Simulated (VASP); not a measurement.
# MnO (P6_3mc) in VASP: notebook

The runs below take MnO through single point, with PBE.

Everything below comes from runs of VASP 6.6.1. Logs are shortened: lines on timing, memory, paths and dates and some standing lists are left out, and cuts for length are marked.

### Step 1. The cell of the first run

It takes space group P6_3mc (No. 186, hexagonal). Conventional cell: a = 3.398 Å, b = 3.398 Å, c = 5.302 Å, α = 90.00°, β = 90.00°, γ = 120.00°. Within 2.7 Å of Mn (site symmetry 3m) lie 4 O at 2.05 to 2.07 Å. Within 2.7 Å of O (site symmetry 3m) lie 4 Mn at 2.05 to 2.07 Å.

### Step 2. Single point, PBE

File INCAR:

```
SYSTEM = MnO
ALGO = Normal
EDIFF = 1E-6
ENCUT = 600
GGA = PE
GGA_COMPAT = .False.
ISIF = 2
ISMEAR = 0
LASPH = .True.
LCHARG = .False.
LREAL = .False.
LWAVE = .False.
NBANDS = 27
NELM = 120
PREC = Accurate
SIGMA = 0.05
```

File KPOINTS:

```
k-points
0
Gamma
  12 12 6
  0 0 0
```

File POSCAR:

```
MnO
1.0
    3.3980152691      0.0000000000      0.0000000000
   -1.6990076346      2.9427675455      0.0000000000
    0.0000000000      0.0000000000      5.3024085056
Mn O
2 2
Direct
    0.3333333333      0.6666666667     -0.0020889673
    0.6666666667      0.3333333333      0.4979110327
    0.3333333333      0.6666666667      0.3885189673
    0.6666666667      0.3333333333      0.8885189673
```

Potentials or basis: VASP PAW PBE potentials, release 64 (Mn_pv, O).

Run with:

```bash
$ cat potpaw_PBE.64/Mn_pv/POTCAR potpaw_PBE.64/O/POTCAR > POTCAR
$ mpirun -np 1 vasp_std > vasp.out
```

OUTCAR:

```text
SYSTEM = MnO
   EDIFF = 1E-6
   ENCUT = 600
   GGA = PE
   ISIF = 2
   ISMEAR = 0
   LASPH = .True.
   LREAL = .False.
   NELM = 120
   PREC = Accurate

 ion  position               nearest neighbor table
   1  0.333  0.667  0.998-   4 2.05   4 2.05   4 2.05   3 2.07
   2  0.667  0.333  0.498-   3 2.05   3 2.05   3 2.05   4 2.07
   3  0.333  0.667  0.389-   2 2.05   2 2.05   2 2.05   1 2.07
   4  0.667  0.333  0.889-   1 2.05   1 2.05   1 2.05   2 2.07

  LATTYP: Found a hexagonal cell.
 ALAT       =     3.3980152691
 C/A-ratio  =     1.5604428131

  Lattice vectors:

 A1 = (   3.3980152691,   0.0000000000,   0.0000000000)
 A2 = (  -1.6990076346,   2.9427675455,   0.0000000000)
 A3 = (   0.0000000000,   0.0000000000,   5.3024085056)

Analysis of symmetry for initial positions (statically):
=====================================================================
 Subroutine PRICEL returns:
 Original cell was already a primitive cell.

 Routine SETGRP: Setting up the symmetry group for a
 hexagonal supercell.

 Subroutine GETGRP returns: Found 12 space group operations
 (whereof  6 operations were pure point group operations)
 out of a pool of 24 trial point group operations.

The static configuration has the point symmetry C_3v.
 The point group associated with its full space group is C_6v.

Analysis of symmetry for dynamics (positions and initial velocities):
=====================================================================
 Subroutine PRICEL returns:
 Original cell was already a primitive cell.

 Routine SETGRP: Setting up the symmetry group for a
 hexagonal supercell.

 Subroutine GETGRP returns: Found 12 space group operations
 (whereof  6 operations were pure point group operations)
 out of a pool of 24 trial point group operations.

The dynamic configuration has the point symmetry C_3v.
 The point group associated with its full space group is C_6v.

 Subroutine INISYM returns: Found 12 space group operations
 (whereof  6 operations are pure point group operations),
 and found     1 'primitive' translations

----------------------------------------------------------------------------------------

                                     Primitive cell

  volume of cell :      53.0218

  direct lattice vectors                    reciprocal lattice vectors
     3.398015269  0.000000000  0.000000000     0.294289437  0.169908086  0.000000000
    -1.699007635  2.942767546  0.000000000     0.000000000  0.339816171  0.000000000
     0.000000000  0.000000000  5.302408506     0.000000000  0.000000000  0.188593542

  length of vectors
     3.398015269  3.398015269  5.302408506     0.339816171  0.339816171  0.188593542

  position of ions in fractional coordinates (direct lattice)
     0.333333333  0.666666667  0.997911033
     0.666666667  0.333333333  0.497911033
     0.333333333  0.666666667  0.388518967
     0.666666667  0.333333333  0.888518967

  ion indices of the primitive-cell ions
   primitive index   ion index
                 1           1
                 2           2
                 3           3
                 4           4

----------------------------------------------------------------------------------------

 KPOINTS: k-points

Automatic generation of k-mesh.
 Grid dimensions read from file:
 generate k-points for:   12   12    6

 Generating k-lattice:

  Cartesian coordinates                     Fractional coordinates (reciprocal lattice)
     0.024524120  0.014159007  0.000000000     0.083333333 -0.000000000  0.000000000
     0.000000000  0.028318014  0.000000000     0.000000000  0.083333333  0.000000000
     0.000000000  0.000000000  0.031432257     0.000000000  0.000000000  0.166666667

  Length of vectors
     0.028318014  0.028318014  0.031432257

  Shift w.r.t. Gamma in fractional coordinates (k-lattice)
     0.000000000  0.000000000  0.000000000

 Subroutine IBZKPT returns following result:
 ===========================================

 Found     76 irreducible k-points:

 Following reciprocal coordinates:
            Coordinates               Weight
  0.000000  0.000000  0.000000      1.000000
  0.083333  0.000000  0.000000      6.000000
  0.166667  0.000000  0.000000      6.000000
  0.250000  0.000000  0.000000      6.000000
  0.333333  0.000000  0.000000      6.000000
  0.416667  0.000000  0.000000      6.000000
[... 16 lines left out ...]
  0.250000  0.000000  0.166667     12.000000
  0.333333  0.000000  0.166667     12.000000
 [... further k-points ...]
   k-points           NKPTS =     76   k-points in BZ     NKDIM =     76   number of bands    NBANDS=     27
   number of dos      NEDOS =    301   number of ions     NIONS =      4
   total plane-waves  NPLWV =  32928
   dimension x,y,z NGX =    28 NGY =   28 NGZ =   42
   dimension x,y,z NGXF=    56 NGYF=   56 NGZF=   84
   ions per type =               2   2
   NGX,Y,Z   is equivalent  to a cutoff of  13.70, 13.70, 13.17 a.u.
   NGXF,Y,Z  is equivalent  to a cutoff of  27.40, 27.40, 26.34 a.u.
 SYSTEM =  MnO
   PREC   = accura    normal or accurate (medium, high low for compatibility)
   ISTART =      0    job   : 0-new  1-cont  2-samecut
   ICHARG =      2    charge: 1-file 2-atom 10-const
   ISPIN  =      1    spin polarized calculation?
   LNONCOLLINEAR =      F non collinear calculations
   LSORBIT =      F    spin-orbit coupling
   LASPH  =      T    aspherical Exc in radial PAW
   ENCUT  =  600.0 eV  44.10 Ry    6.64 a.u.   6.79  6.79 10.59*2*pi/ulx,y,z
   NELM   =    120;   NELMIN=  2; NELMDL= -5     # of ELM steps
   EDIFF  = 0.1E-05   stopping-criterion for ELM
   LREAL  =      F    real-space projection
   EDIFFG = 0.1E-04   stopping-criterion for IOM
   NSW    =      0    number of steps for IOM
   IBRION =     -1    ionic relax: 0-MD 1-quasi-New 2-CG
   NFREE  =      0    steps in history (QN), initial steepest desc. (CG)
   ISIF   =      2    stress and relaxation
   ISYM   =      2    0-nonsym 1-usesym 2-fastsym
   POTIM  = 0.5000    time-step for ionic-motion
   TEBEG  =    0.0;   TEEND  =   0.0 temperature during run
   PSTRESS=    0.0 pullay stress
   NELECT =      38.0000    total number of electrons
   NUPDOWN=      -1.0000    fix difference up-down
   EMIN   =  10.00;   EMAX   =-10.00  energy-range for DOS
   EFERMI =   0.00;   METHOD = LEGACY
   ISMEAR =     0;   SIGMA  =   0.05  broadening in eV -4-tet -1-fermi 0-gaus
   EFERMI_NEDOS =   21; number of points for ismear=-14 and -15
   IALGO  =     38    algorithm
   IMIX   =      4    mixing-type and parameters
     AMIX     =   0.40;   BMIX     =  1.00
     AMIX_MAG =   1.60;   BMIX_MAG =  1.00
  volume/ion in A,a.u.               =      13.26        89.45
  Fermi-wavevector in a.u.,A,eV,Ry     =   1.465046  2.768535 29.202991  2.146359
  Thomas-Fermi vector in A             =   2.580949
   LORBIT       =      0    0 simple, 1 ext, 2 COOP (PROOUT), +10 PAW based schemes
   GGA     = PE    functional components
   LHFCALC =     F    Hartree Fock is set to
   AEXX    =    0.0000 exact exchange contribution
   IVDW    =     0    specifies the selected vdW correction
   LEPSILON=     F    determine dielectric tensor
   LRPA    =     F    only Hartree local field effects (RPA)
 non-spin polarized calculation
 Gauss-broadening in eV      SIGMA  =   0.05
  energy-cutoff  :      600.00
  volume of cell :       53.02
 maximum number of plane-waves:      1791
 NGX is ok and might be reduce to    28
   NGX = 13   NGY = 13   NGZ = 21

 number of electron      37.9999998 magnetization

 Free energy of the ion-electron system (eV)
  ---------------------------------------------------
  ext. energy  EPLUGINS =         0.00000000
  ---------------------------------------------------
  free energy    TOTEN  =       -29.39388190 eV

  energy without entropy =      -29.38289412  energy(sigma->0) =      -29.38838801

 E-fermi :   5.1479     XC(G=0): -10.7734

 val. band max:        5.1471276053   @ k =   0.0833   0.0000   0.1667
 cond. band min:       5.1488474771   @ k =   0.2500   0.1667   0.1667
 fundamental gap:      0.0017198718
 Fermi energy:         5.1478870895

 k-point     1 :       0.0000    0.0000    0.0000
  band No.  band energies     occupation
      1     -42.9264      2.00000
      2     -42.9203      2.00000
      3     -42.9203      2.00000
      4     -42.9132      2.00000
      5     -42.9132      2.00000
      6     -42.8855      2.00000
[... 19 lines left out ...]
     26      10.0946      0.00000
     27      11.6597      0.00000

 k-point     2 :       0.0833    0.0000    0.0000
  band No.  band energies     occupation
      1     -42.9260      2.00000
      2     -42.9215      2.00000
      3     -42.9208      2.00000
      4     -42.9149      2.00000
      5     -42.9135      2.00000
      6     -42.8859      2.00000
[... 19 lines left out ...]
     26      10.3411      0.00000
     27      11.7023      0.00000

 k-point     3 :       0.1667    0.0000    0.0000
  band No.  band energies     occupation
      1     -42.9276      2.00000
      2     -42.9222      2.00000
      3     -42.9221      2.00000
      4     -42.9197      2.00000
      5     -42.9143      2.00000
      6     -42.8872      2.00000
[... 19 lines left out ...]
     26      10.9991      0.00000
     27      11.8197      0.00000

 k-point     4 :       0.2500    0.0000    0.0000
  band No.  band energies     occupation
      1     -42.9331      2.00000
      2     -42.9263      2.00000
      3     -42.9240      2.00000
      4     -42.9191      2.00000
      5     -42.9154      2.00000
      6     -42.8893      2.00000
[... 19 lines left out ...]
     26      11.8946      0.00000
     27      11.9944      0.00000

 k-point     5 :       0.3333    0.0000    0.0000
  band No.  band energies     occupation
      1     -42.9389      2.00000
      2     -42.9327      2.00000
      3     -42.9259      2.00000
      4     -42.9165      2.00000
      5     -42.9152      2.00000
      6     -42.8921      2.00000
[... 19 lines left out ...]
     26      12.1587      0.00000
     27      12.6979      0.00000

 k-point     6 :       0.4167    0.0000    0.0000
  band No.  band energies     occupation
      1     -42.9432      2.00000
      2     -42.9375      2.00000
      3     -42.9272      2.00000
      4     -42.9173      2.00000
      5     -42.9115      2.00000
      6     -42.8949      2.00000
[... 444 lines left out ...]
      1     -42.9243      2.00000
      2     -42.9203      2.00000
      3     -42.9201      2.00000
      4     -42.9155      2.00000
      5     -42.9140      2.00000
      6     -42.8885      2.00000
[... 19 lines left out ...]
     26       9.6618      0.00000
     27      12.3959      0.00000

 k-point    22 :       0.1667    0.0000    0.1667
  band No.  band energies     occupation
      1     -42.9279      2.00000
      2     -42.9216      2.00000
      3     -42.9206      2.00000
      4     -42.9188      2.00000
      5     -42.9148      2.00000
      6     -42.8893      2.00000
[... 19 lines left out ...]
     26      10.1636      0.00000
     27      12.6381      0.00000

 k-point    23 :       0.2500    0.0000    0.1667
  band No.  band energies     occupation
      1     -42.9336      2.00000
      2     -42.9272      2.00000
      3     -42.9234      2.00000
      4     -42.9161      2.00000
      5     -42.9159      2.00000
      6     -42.8909      2.00000
[... 19 lines left out ...]
     26      10.7788      0.00000
     27      13.0104      0.00000

 k-point    24 :       0.3333    0.0000    0.1667
  band No.  band energies     occupation
      1     -42.9395      2.00000
      2     -42.9338      2.00000
      3     -42.9252      2.00000
      4     -42.9171      2.00000
      5     -42.9126      2.00000
      6     -42.8930      2.00000
[... 19 lines left out ...]
     26      11.3047      0.00000
     27      12.9113      0.00000

 [... further k-points ...]
[... 5 lines left out ...]
  --------------------------------------------------------------------------------------
  -------------------------------------------------------------------------------------
  Total      -10.5107555    -10.5107555     -8.2323448      0.0000000     -0.0000000      0.0000000
  in kB     -317.6069891   -317.6069891   -248.7594968      0.0000000     -0.0000000      0.0000000
  external PRESSURE =    -294.6578250 kB  Pullay stress =       0.0000000 kB

 VOLUME and BASIS-vectors are now :
 -----------------------------------------------------------------------------
  energy-cutoff  :      600.00
  volume of cell :       53.02
      direct lattice vectors                 reciprocal lattice vectors
     3.398015269  0.000000000  0.000000000     0.294289437  0.169908086  0.000000000
    -1.699007635  2.942767546  0.000000000     0.000000000  0.339816171  0.000000000
     0.000000000  0.000000000  5.302408506     0.000000000  0.000000000  0.188593542

 POSITION                                       TOTAL-FORCE (eV/Angst)
 -----------------------------------------------------------------------------------
     -0.00000      1.96185      5.29133         0.000000     -0.000000      0.259419
      1.69901      0.98092      2.64013        -0.000000      0.000000      0.259419
     -0.00000      1.96185      2.06009        -0.000000      0.000000     -0.259419
      1.69901      0.98092      4.71129        -0.000000      0.000000     -0.259419
 -----------------------------------------------------------------------------------
    total drift:                               -0.000000      0.000000      0.002604

  FREE ENERGIE OF THE ION-ELECTRON SYSTEM (eV)
  ---------------------------------------------------
  free  energy   TOTEN  =       -29.3938819049 eV

  energy  without entropy=      -29.3828941189  energy(sigma->0) =      -29.38838801
```

Wall time 1.8 min (1 thread of Intel Xeon 6975P-C, shared host); peak memory 0.25 GiB.

What came out:

```
Free energy            : -29.3939 eV
Pressure               : -29.5 GPa
Largest force          : 0.259 eV/Å
Band gap on the k mesh : zero (band 19 reaches 5.86 eV, above the bottom of band 20 at 4.96 eV)
```

Forces in eV/Å, atoms in the order of the input:
```
Mn   0.000  0.000  0.259
Mn   0.000  0.000  0.259
O    0.000  0.000 -0.259
O    0.000  0.000 -0.259
```

Stress tensor (GPa, compression positive):
```
-31.76   0.00   0.00
  0.00 -31.76   0.00
  0.00   0.00 -24.88
```

Levels at points of the mesh, in eV from the Fermi level:
```
           k point  band 15  band 16  band 17  band 18  band 19  band 20  band 21  band 22  band 23  band 24
(0.00, 0.00, 0.00)    -0.78    -0.78    -0.31    -0.15    -0.15    -0.15     1.15     1.15     1.26     1.79
(0.50, 0.00, 0.00)    -1.22    -0.78    -0.47    -0.47    -0.28    -0.03     0.26     0.43     0.89     1.04
(0.00, 0.00, 0.50)    -0.40    -0.40    -0.40    -0.40     0.58     0.58     1.43     1.43     1.43     1.43
(0.50, 0.00, 0.50)    -0.61    -0.61    -0.29    -0.29    -0.17    -0.17     0.64     0.64     0.70     0.70
```

Caveat: the run has no spin polarisation; semilocal functionals often make such compounds metallic where correlation or magnetic order opens a gap, which also shifts bond lengths. Spin polarisation is off, so any magnetic state and its effect on volume and gap are missing.

(Part 1 of 2 ends here.)
